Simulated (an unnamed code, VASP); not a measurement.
**HfO2: VASP beside the unnamed code**

File INCAR:

```
PREC = Accurate
ENCUT = 600
EDIFF = 1E-6
ISMEAR = 0
SIGMA = 0.1
LREAL = False
LASPH = True
NELM = 60
ALGO = Normal
ISIF = 3
LWAVE = False
LCHARG = False
GGA = PE
IBRION = 2
NSW = 100
EDIFFG = -0.05
```

File KPOINTS:

```
Automatic mesh
0
Gamma
  4 4 6
```

POSCAR

```
HfO2
1.0
    4.8135329900      0.0000000000      0.0000000000
    0.0000000000      4.8135329900      0.0000000000
    0.0000000000      0.0000000000      3.2054154100
Hf O
2 4
Direct
    0.0000000000      0.0000000000      0.0000000000
    0.5000000000      0.5000000000      0.5000000000
    0.1949551200      0.8050448800      0.5000000000
    0.3050448800      0.3050448800      0.0000000000
    0.6949551200      0.6949551200      0.0000000000
    0.8050448800      0.1949551200      0.5000000000
```

Input for the unnamed code:

```yaml
crystal:
  lattice:
    - [4.81353299, 0.0, 0.0]
    - [0.0, 4.81353299, 0.0]
    - [0.0, 0.0, 3.20541541]
  atoms:
    - { symbol: Hf, position: [0.0, 0.0, 0.0] }
    - { symbol: Hf, position: [0.5, 0.5, 0.5] }
    - { symbol: O, position: [0.19495512, 0.80504488, 0.5] }
    - { symbol: O, position: [0.30504488, 0.30504488, 0.0] }
    - { symbol: O, position: [0.69495512, 0.69495512, 0.0] }
    - { symbol: O, position: [0.80504488, 0.19495512, 0.5] }
basis:
  ecutwfc: 420
kpoints:
  mp_grid: { grid: [4, 4, 6] }
hamiltonian:
  xc: pbe
scf:
  occupations: { method: gaussian, width: 0.1 }
output:
  forces: true
  stress: true
  eigenvalues: true
relax:
  adjacent_minimum: "off"
  f_tol: 0.05
  max_steps: 80
  cell: { stress_tol: 0.5 }
```

Alike in both runs: task relaxation of cell and atoms; functional PBE; k mesh 4 × 4 × 6; occupations gaussian, width 0.1 eV; no spin polarisation.

```csv
,VASP,unnamed code
version,VASP 6.6.1,unnamed code
potentials or method,"VASP PAW PBE potentials, release 64 (Hf_pv, O)","scalar-relativistic, plane waves, PAW"
plane-wave cutoff (eV),600,420
valence electrons in the cell,44,76
```

|  | VASP | unnamed code | unnamed code less VASP |
| --- | --- | --- | --- |
| gap on the k mesh at the Fermi level, each at its own relaxed structure (eV) | 3.90 | 3.90 | 0.000 |
| relaxed volume (Å³/atom) | 12.67 | 12.84 | +0.160 |
| relaxed length of the cell vector where the two differ most in proportion (Å) | 3.224 | 3.239 | +0.0150 |

VASP's potentials hold 44 valence electrons a cell and the unnamed code's 76, so a difference there can come from the potentials and not from the codes.

Neither program's run includes spin-orbit coupling.

How long it took:

|  | VASP | unnamed code |
| --- | --- | --- |
| wall time | not given | 19 s |
| run on | 1 core | 1 thread |
| processor | Intel Xeon 6975P-C (Granite Rapids) | Arm Neoverse V2 |
| launch command | `mpirun -np 1 vasp_std > vasp.out` | `dft run input.yaml --threads 1 --pin off --max-ram 2560MiB --backend cpu --events-out ev --progress --plain --runs-dir out` |

Each run was timed once on a host shared with other jobs, which can slow it. The unnamed code's time covers its whole relaxation, of 4 steps. The unnamed code was a development build. These times show the scale of the cost.
